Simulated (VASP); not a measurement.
A run of VASP 6.6.1 is set up as follows.

The input POSCAR:

```
Ge
1.0
    2.8377960000     -2.8377960000      0.0000000000
    0.0000000000      0.0000000000      5.6755920000
   -2.8436940000     -2.8436940000      0.0000000000
Ge
4
Direct
    0.0000000000      0.0001970000      0.0000000000
    0.0000000000      0.2498030000      0.5000000000
    0.5000000000      0.5001970000      0.5000000000
    0.5000000000      0.7498030000      0.0000000000
```

The input INCAR.step1:

```
PREC = Accurate ; ENCUT = 450
ISMEAR = -1 ; SIGMA = 0.05
LREAL = False ; LASPH = True
NELM = 120 ; NBANDS = 36
GGA = PE ; ALGO = Normal
EDIFF = 1E-5 ; LWAVE = True
LCHARG = False ; GGA_COMPAT = False
```

INCAR.step2

```
PREC = Accurate ; ENCUT = 450
EDIFF = 1E-6 ; ISMEAR = -1
SIGMA = 0.05 ; LREAL = False
LASPH = True ; NELM = 120
ALGO = Normal ; ISIF = 2
LWAVE = False ; LCHARG = False
METAGGA = R2SCAN ; LMIXTAU = True
NBANDS = 36 ; ISTART = 1
GGA_COMPAT = False
```

File KPOINTS:

```
regular mesh
0
Gamma
  4 3 4
```

Potentials or basis: VASP PAW PBE potentials, release 64 (Ge_d).

Command:

```bash
$ cat potpaw_PBE.64/Ge_d/POTCAR > POTCAR
$ cp INCAR.step1 INCAR
$ mpirun -np 1 vasp_std > vasp.out
$ cp INCAR.step2 INCAR
$ mpirun -np 1 vasp_std > vasp.out
```

Predict the pressure.

-0.4 GPa.

What does it give for the band gap on the k mesh?

0.28 eV.

Stress tensor (GPa, compression positive):
```
 0.20 -0.12  0.00
-0.12  0.20  0.00
 0.00  0.00 -1.46
```

Caveat: the PAW data sets were made with another functional, which shifts forces and pressure a little.

Run time: the r2SCAN single point behind this (4 atoms in its input) took 3.1 min of wall time on one MPI rank of AMD EPYC 7R13. The host was shared with other jobs.
